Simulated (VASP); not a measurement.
# ScS4 (P4/nbm) in VASP: single point with PBE

Aim: the single point of ScS4 with PBE.

Everything below comes from runs of VASP 6.6.1. Logs are shortened: lines on timing, memory, paths and dates and some standing lists are left out, and cuts for length are marked.

## Step 1: The cell of the first run

Symmetry: P4/nbm, No. 125, tetragonal system. Conventional cell: a = 5.580 Å, b = 5.580 Å, c = 6.828 Å, α = 90.00°, β = 90.00°, γ = 90.00°. Within 3.6 Å of Sc (site symmetry 422) lie 8 S at 2.69 Å. S (site symmetry m) has 1 S at 2.06 Å and 2 Sc at 2.69 Å within 2.7 Å.

## Step 2: Single point, PBE

Contents of INCAR:

```
  PREC = Accurate
  ENCUT = 500
  EDIFF = 1E-6
  ISMEAR = 0
  SIGMA = 0.2
  LREAL = False
  LASPH = True
  NELM = 120
  ALGO = Normal
  ISIF = 2
  LWAVE = False
  LCHARG = False
  GGA = PE
  NBANDS = 46
  GGA_COMPAT = False
```

Contents of KPOINTS:

```
Automatic mesh
0
Gamma
  3 3 3
```

Contents of POSCAR:

```
ScS4
1.0
    5.5803523611      0.0000000000      0.0000000000
    0.0000000000      5.5803523611      0.0000000000
    0.0000000000      0.0000000000      6.8276610098
Sc S
2 8
Direct
    0.5000000000      0.5000000000      0.0000000000
    0.0000000000      0.0000000000      0.0000000000
    0.8695612341      0.3695612341      0.2300344468
    0.1304387659      0.6304387659      0.2300344468
    0.8695612341      0.6304387659      0.7699655532
    0.1304387659      0.3695612341      0.7699655532
    0.6304387659      0.1304387659      0.7699655532
    0.3695612341      0.8695612341      0.7699655532
    0.3695612341      0.1304387659      0.2300344468
    0.6304387659      0.8695612341      0.2300344468
```

Potentials or basis: VASP PAW PBE potentials, release 64 (Sc_sv, S).

Launch:

```console
cat potpaw_PBE.64/Sc_sv/POTCAR potpaw_PBE.64/S/POTCAR > POTCAR
mpirun -np 1 vasp_std > vasp.out
```

OUTCAR:

```text
PREC = Accurate
   ENCUT = 500
   EDIFF = 1E-6
   ISMEAR = 0
   LREAL = False
   LASPH = True
   NELM = 120
   ISIF = 2
   GGA = PE

 ion  position               nearest neighbor table
   1  0.500  0.500  0.000-   3 2.69   4 2.69   5 2.69   6 2.69   7 2.69   8 2.69   9 2.69  10 2.69

   2  0.000  0.000  0.000-   3 2.69   4 2.69   5 2.69   6 2.69   7 2.69   8 2.69   9 2.69  10 2.69

   3  0.870  0.370  0.230-   4 2.06   2 2.69   1 2.69
   4  0.130  0.630  0.230-   3 2.06   2 2.69   1 2.69
   5  0.870  0.630  0.770-   6 2.06   2 2.69   1 2.69
   6  0.130  0.370  0.770-   5 2.06   2 2.69   1 2.69
   7  0.630  0.130  0.770-   8 2.06   2 2.69   1 2.69
   8  0.370  0.870  0.770-   7 2.06   2 2.69   1 2.69
   9  0.370  0.130  0.230-  10 2.06   2 2.69   1 2.69
  10  0.630  0.870  0.230-   9 2.06   2 2.69   1 2.69

  LATTYP: Found a simple tetragonal cell.
 ALAT       =     5.5803523611
 C/A-ratio  =     1.2235179014

  Lattice vectors:

 A1 = (   5.5803523611,   0.0000000000,   0.0000000000)
 A2 = (   0.0000000000,   5.5803523611,   0.0000000000)
 A3 = (   0.0000000000,   0.0000000000,   6.8276610098)

Analysis of symmetry for initial positions (statically):
=====================================================================
 Subroutine PRICEL returns:
 Original cell was already a primitive cell.

 Routine SETGRP: Setting up the symmetry group for a
 simple tetragonal supercell.

 Subroutine GETGRP returns: Found 16 space group operations
 (whereof  8 operations were pure point group operations)
 out of a pool of 16 trial point group operations.

The static configuration has the point symmetry D_4 .
 The point group associated with its full space group is D_4h.

Analysis of symmetry for dynamics (positions and initial velocities):
=====================================================================
 Subroutine PRICEL returns:
 Original cell was already a primitive cell.

 Routine SETGRP: Setting up the symmetry group for a
 simple tetragonal supercell.

 Subroutine GETGRP returns: Found 16 space group operations
 (whereof  8 operations were pure point group operations)
 out of a pool of 16 trial point group operations.

The dynamic configuration has the point symmetry D_4 .
 The point group associated with its full space group is D_4h.

 Subroutine INISYM returns: Found 16 space group operations
 (whereof  8 operations are pure point group operations),
 and found     1 'primitive' translations

----------------------------------------------------------------------------------------

                                     Primitive cell

  volume of cell :     212.6156

  direct lattice vectors                    reciprocal lattice vectors
     5.580352361  0.000000000  0.000000000     0.179200154  0.000000000  0.000000000
     0.000000000  5.580352361  0.000000000     0.000000000  0.179200154  0.000000000
     0.000000000  0.000000000  6.827661010     0.000000000  0.000000000  0.146463042

  length of vectors
     5.580352361  5.580352361  6.827661010     0.179200154  0.179200154  0.146463042

  position of ions in fractional coordinates (direct lattice)
     0.500000000  0.500000000  0.000000000
     0.000000000  0.000000000  0.000000000
     0.869561234  0.369561234  0.230034447
     0.130438766  0.630438766  0.230034447
     0.869561234  0.630438766  0.769965553
     0.130438766  0.369561234  0.769965553
     0.630438766  0.130438766  0.769965553
     0.369561234  0.869561234  0.769965553
     0.369561234  0.130438766  0.230034447
     0.630438766  0.869561234  0.230034447

  ion indices of the primitive-cell ions
   primitive index   ion index
                 1           1
                 2           2
                 3           3
                 4           4
                 5           5
                 6           6
                 7           7
                 8           8
                 9           9
                10          10

----------------------------------------------------------------------------------------

 KPOINTS: Automatic mesh

Automatic generation of k-mesh.
 Grid dimensions read from file:
 generate k-points for:    3    3    3

 Generating k-lattice:

  Cartesian coordinates                     Fractional coordinates (reciprocal lattice)
     0.059733385  0.000000000  0.000000000     0.333333333  0.000000000  0.000000000
     0.000000000  0.059733385  0.000000000     0.000000000  0.333333333  0.000000000
     0.000000000  0.000000000  0.048821014     0.000000000  0.000000000  0.333333333

  Length of vectors
     0.059733385  0.059733385  0.048821014

  Shift w.r.t. Gamma in fractional coordinates (k-lattice)
     0.000000000  0.000000000  0.000000000

 Subroutine IBZKPT returns following result:
 ===========================================

 Found      6 irreducible k-points:

 Following reciprocal coordinates:
            Coordinates               Weight
  0.000000  0.000000  0.000000      1.000000
  0.333333  0.000000  0.000000      4.000000
  0.333333  0.333333  0.000000      4.000000
  0.000000  0.000000  0.333333      2.000000
  0.333333  0.000000  0.333333      8.000000
  0.333333  0.333333  0.333333      8.000000
   k-points           NKPTS =      6   k-points in BZ     NKDIM =      6   number of bands    NBANDS=     46
   number of dos      NEDOS =    301   number of ions     NIONS =     10
   total plane-waves  NPLWV =  88200
   dimension x,y,z NGX =    42 NGY =   42 NGZ =   50
   dimension x,y,z NGXF=    84 NGYF=   84 NGZF=  100
   ions per type =               2   8
   NGX,Y,Z   is equivalent  to a cutoff of  12.51, 12.51, 12.17 a.u.
   NGXF,Y,Z  is equivalent  to a cutoff of  25.02, 25.02, 24.35 a.u.
 SYSTEM =  unknown system
   PREC   = accura    normal or accurate (medium, high low for compatibility)
   ISTART =      0    job   : 0-new  1-cont  2-samecut
   ICHARG =      2    charge: 1-file 2-atom 10-const
   ISPIN  =      1    spin polarized calculation?
   LNONCOLLINEAR =      F non collinear calculations
   LSORBIT =      F    spin-orbit coupling
   LASPH  =      T    aspherical Exc in radial PAW
   ENCUT  =  500.0 eV  36.75 Ry    6.06 a.u.  10.17 10.17 12.45*2*pi/ulx,y,z
   NELM   =    120;   NELMIN=  2; NELMDL= -5     # of ELM steps
   EDIFF  = 0.1E-05   stopping-criterion for ELM
   LREAL  =      F    real-space projection
   EDIFFG = 0.1E-04   stopping-criterion for IOM
   NSW    =      0    number of steps for IOM
   IBRION =     -1    ionic relax: 0-MD 1-quasi-New 2-CG
   NFREE  =      0    steps in history (QN), initial steepest desc. (CG)
   ISIF   =      2    stress and relaxation
   ISYM   =      2    0-nonsym 1-usesym 2-fastsym
   POTIM  = 0.5000    time-step for ionic-motion
   TEBEG  =    0.0;   TEEND  =   0.0 temperature during run
   PSTRESS=    0.0 pullay stress
   NELECT =      70.0000    total number of electrons
   NUPDOWN=      -1.0000    fix difference up-down
   EMIN   =  10.00;   EMAX   =-10.00  energy-range for DOS
   EFERMI =   0.00;   METHOD = LEGACY
   ISMEAR =     0;   SIGMA  =   0.20  broadening in eV -4-tet -1-fermi 0-gaus
   EFERMI_NEDOS =   21; number of points for ismear=-14 and -15
   IALGO  =     38    algorithm
   IMIX   =      4    mixing-type and parameters
     AMIX     =   0.40;   BMIX     =  1.00
     AMIX_MAG =   1.60;   BMIX_MAG =  1.00
  volume/ion in A,a.u.               =      21.26       143.48
  Fermi-wavevector in a.u.,A,eV,Ry     =   1.130427  2.136197 17.386405  1.277865
  Thomas-Fermi vector in A             =   2.267123
   LORBIT       =      0    0 simple, 1 ext, 2 COOP (PROOUT), +10 PAW based schemes
   GGA     = PE    functional components
   LHFCALC =     F    Hartree Fock is set to
   AEXX    =    0.0000 exact exchange contribution
   IVDW    =     0    specifies the selected vdW correction
   LEPSILON=     F    determine dielectric tensor
   LRPA    =     F    only Hartree local field effects (RPA)
 non-spin polarized calculation
 Gauss-broadening in eV      SIGMA  =   0.20
  energy-cutoff  :      500.00
  volume of cell :      212.62
 maximum number of plane-waves:      5428
 NGX is ok and might be reduce to    42

 number of electron      69.9999997 magnetization

 Free energy of the ion-electron system (eV)
  ---------------------------------------------------
  ext. energy  EPLUGINS =         0.00000000
  ---------------------------------------------------
  free energy    TOTEN  =       -53.14157566 eV

  energy without entropy =      -53.00159714  energy(sigma->0) =      -53.07158640

 E-fermi :   3.5345     XC(G=0):  -9.3774

 val. band max:        3.3893555520   @ k =   0.3333   0.3333   0.0000
 cond. band min:       3.5537184818   @ k =   0.3333   0.3333   0.3333
 fundamental gap:      0.1643629298
 Fermi energy:         3.5344658286

 k-point     1 :       0.0000    0.0000    0.0000
  band No.  band energies     occupation
      1     -45.5375      2.00000
      2     -45.5338      2.00000
      3     -24.2080      2.00000
      4     -24.1931      2.00000
      5     -24.1658      2.00000
      6     -24.1658      2.00000
[... 38 lines left out ...]
     45       7.2915      0.00000
     46       8.0163      0.00000

 k-point     2 :       0.3333    0.0000    0.0000
  band No.  band energies     occupation
      1     -45.5366      2.00000
      2     -45.5347      2.00000
      3     -24.2041      2.00000
      4     -24.1967      2.00000
      5     -24.1577      2.00000
      6     -24.1566      2.00000
[... 38 lines left out ...]
     45       7.3718      0.00000
     46       7.3862      0.00000

 k-point     3 :       0.3333    0.3333    0.0000
  band No.  band energies     occupation
      1     -45.5361      2.00000
      2     -45.5352      2.00000
      3     -24.2020      2.00000
      4     -24.1983      2.00000
      5     -24.1707      2.00000
      6     -24.1616      2.00000
[... 38 lines left out ...]
     45       7.8685      0.00000
     46       8.0081      0.00000

 k-point     4 :       0.0000    0.0000    0.3333
  band No.  band energies     occupation
      1     -45.5375      2.00000
      2     -45.5338      2.00000
      3     -24.2080      2.00000
      4     -24.1932      2.00000
      5     -24.1659      2.00000
      6     -24.1659      2.00000
[... 38 lines left out ...]
     45       7.3327      0.00000
     46       8.0420      0.00000

 k-point     5 :       0.3333    0.0000    0.3333
  band No.  band energies     occupation
      1     -45.5366      2.00000
      2     -45.5347      2.00000
      3     -24.2041      2.00000
      4     -24.1967      2.00000
      5     -24.1577      2.00000
      6     -24.1566      2.00000
[... 38 lines left out ...]
     45       7.3893      0.00000
     46       7.4503      0.00000

 k-point     6 :       0.3333    0.3333    0.3333
  band No.  band energies     occupation
      1     -45.5361      2.00000
      2     -45.5352      2.00000
      3     -24.2020      2.00000
      4     -24.1983      2.00000
      5     -24.1707      2.00000
      6     -24.1616      2.00000
[... 38 lines left out ...]
     45       7.8172      0.00000
     46       7.9274      0.00000

------------------------ aborting loop because EDIFF is reached ----------------------------------------

  FORCE on cell =-STRESS in cart. coord.  units (eV):
  Direction    XX          YY          ZZ          XY          YZ          ZX
  --------------------------------------------------------------------------------------
  -------------------------------------------------------------------------------------
  Total       -0.1360085     -0.1360085      0.8289002      0.0000000     -0.0000000      0.0000000
  in kB       -1.0248995     -1.0248995      6.2462251      0.0000000     -0.0000000      0.0000000
  external PRESSURE =       1.3988087 kB  Pullay stress =       0.0000000 kB

 VOLUME and BASIS-vectors are now :
 -----------------------------------------------------------------------------
  energy-cutoff  :      500.00
  volume of cell :      212.62
      direct lattice vectors                 reciprocal lattice vectors
     5.580352361  0.000000000  0.000000000     0.179200154  0.000000000  0.000000000
     0.000000000  5.580352361  0.000000000     0.000000000  0.179200154  0.000000000
     0.000000000  0.000000000  6.827661010     0.000000000  0.000000000  0.146463042

 POSITION                                       TOTAL-FORCE (eV/Angst)
 -----------------------------------------------------------------------------------
      2.79018      2.79018      0.00000        -0.000000      0.000000     -0.000000
      0.00000      0.00000      0.00000        -0.000000      0.000000     -0.000000
      4.85246      2.06228      1.57060         0.025260      0.025260      0.018591
      0.72789      3.51807      1.57060        -0.025260     -0.025260      0.018591
      4.85246      3.51807      5.25706         0.025260     -0.025260     -0.018591
      0.72789      2.06228      5.25706        -0.025260      0.025260     -0.018591
      3.51807      0.72789      5.25706        -0.025260     -0.025260     -0.018591
      2.06228      4.85246      5.25706         0.025260      0.025260     -0.018591
      2.06228      0.72789      1.57060         0.025260     -0.025260      0.018591
      3.51807      4.85246      1.57060        -0.025260      0.025260      0.018591
 -----------------------------------------------------------------------------------
    total drift:                                0.000000     -0.000000      0.000000

  FREE ENERGIE OF THE ION-ELECTRON SYSTEM (eV)
  ---------------------------------------------------
  free  energy   TOTEN  =       -53.1415756560 eV

  energy  without entropy=      -53.0015971380  energy(sigma->0) =      -53.07158640
```

Wall time 83 s (1 thread of Intel Xeon 8481C, shared host); peak memory 0.28 GiB.

Results:

```
Free energy            : -53.1416 eV
Pressure               : 0.1 GPa
Largest force          : 0.040 eV/Å
Band gap on the k mesh : zero (bands 35 and 36 overlap by 0.24 eV)
```

Forces on the atoms (eV/Å):
```
Sc   0.000  0.000  0.000
Sc   0.000  0.000  0.000
S    0.025  0.025  0.019
S   -0.025 -0.025  0.019
S    0.025 -0.025 -0.019
S   -0.025  0.025 -0.019
S   -0.025 -0.025 -0.019
S    0.025  0.025 -0.019
S    0.025 -0.025  0.019
S   -0.025  0.025  0.019
```

Caveat: the k points lie up to 0.38 Å⁻¹ apart; this functional lacks dispersion, which binds layers or chains, so the pressure and a relaxed spacing across them are unreliable.

The gap in the log of VASP goes by the Fermi energy; the results here count the filled bands.